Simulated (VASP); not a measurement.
**HoO3: single point with PBE**

HoO3:

```
CELL_PARAMETERS angstrom
0.00000 2.76427 2.76427
2.76427 0.00000 2.76427
2.76427 2.76427 0.00000
ATOMIC_POSITIONS crystal
Ho 0.00000 0.00000 0.00000
O 0.25000 0.25000 0.25000
O 0.75000 0.75000 0.75000
O 0.50000 0.50000 0.50000
```

The cell was generated, and may not be a known phase.

```yaml
Program: VASP 6.6.1
Task: single point
Functional: PBE
Potentials_or_basis: VASP PAW PBE potentials, release 64 (Ho_3, O), 4f in core
Cutoff: 600 eV
k_mesh: 14 × 14 × 14
Occupations: gaussian, width 0.1 eV
Spin: no spin polarisation
Dipole_correction: no
Further_INCAR_settings: ALGO = Normal; EDIFF = 1e-06; NBANDS = 22
```

The pressure is 0.1 GPa and the band gap on the k mesh is zero (an odd number of electrons rules out a gap without spin polarisation).

Levels at points of the mesh, in eV from the Fermi level:
| k point | band 9 | band 10 | band 11 | band 12 | band 13 | band 14 | band 15 | band 16 | band 17 | band 18 |
| --- | --- | --- | --- | --- | --- | --- | --- | --- | --- | --- |
| (0.00, 0.00, 0.00) | -3.78 | -2.72 | -2.72 | -2.72 | 0.37 | 0.37 | 0.37 | 5.55 | 5.55 | 9.35 |
| (0.50, 0.00, 0.00) | -3.62 | -1.49 | -1.49 | -1.32 | -0.40 | -0.40 | 0.08 | 7.92 | 7.92 | 8.24 |
| (0.50, 0.50, 0.00) | -3.43 | -1.58 | -1.14 | -1.14 | -0.36 | 0.34 | 0.34 | 6.89 | 7.09 | 7.26 |

It took 100 s on 1 thread of Intel(R) Xeon(R) Platinum 8259CL CPU @ 2.50GHz (Skylake/Cascade Lake), on a shared host, peak memory 0.25 GiB.

Caveat: spin-orbit coupling is left out, which moves the levels of the heavy elements; the 4f electrons are frozen in the core, so they carry no moment and show no levels; an odd number of electrons without spin polarisation forces a metal; a magnetic or distorted state may lie lower; the run has no spin polarisation. Spin polarisation is off, so any magnetic state and its effect on volume and gap are missing.
